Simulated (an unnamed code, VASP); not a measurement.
**Two plane-wave programs on Si2Ni**

```
Si Ni
1.0
    -0.00008    2.69405    2.69382
     2.69479   -0.00009    2.69384
     2.69479    2.69407   -0.00007
Si Ni
2 1
Direct
  0.25000 0.25000 0.25001
  0.75000 0.74999 0.75000
  0.00000 0.00000 0.00000
```

Change from the starting cell: cell sheared at random, sigma 0.03, atoms nudged by 0.01 Å; relaxed back.

Alike in both runs: functional PBEsol; k mesh 12 × 12 × 12; occupations gaussian, width 0.15 eV; no spin polarisation.

The unnamed code relaxed the structure, and its values are those at the end. VASP's run is a single point on that final structure, the one shown.

|  | VASP | unnamed code |
| --- | --- | --- |
| version | VASP 6.6.1 | unnamed code |
| potentials or method | VASP PAW PBE potentials, release 64 (Si, Ni) | scalar-relativistic, plane waves, PAW |
| plane-wave cutoff (eV) | 520 | 420 |
| valence electrons in the cell | 18 | 26 |

```tsv
	VASP	unnamed code	unnamed code less VASP
gap on the k mesh at the Fermi level (eV)	none	none	-
pressure (GPa)	0.1	0.0	-0.08
```

VASP's potentials were made for PBE, not for PBEsol. A gap of «none» marks a metal or a gap that the smearing closes. The functional is the same, so the differences come from potentials, cutoffs and numerics. VASP's potentials hold 18 valence electrons a cell and the unnamed code's 26, so a difference there can come from the potentials and not from the codes.

Run times:

|  | unnamed code | VASP |
| --- | --- | --- |
| wall time | 115 s | not given |
| run on | 1 thread | 1 core |
| processor | AMD EPYC 9R45 (Zen 5) | Intel Xeon 8259CL |
| launch command | `dft run input.yaml --threads 1 --pin off --max-ram 2560MiB --backend cpu --events-out ev --progress --plain --runs-dir out` | `mpirun -np 1 vasp_std > vasp.out` |

Each time is that of a single run on a host shared with other jobs, which can slow it. The unnamed code's time covers its whole relaxation, of 7 steps. The unnamed code was a development build. These times show the scale of the cost.
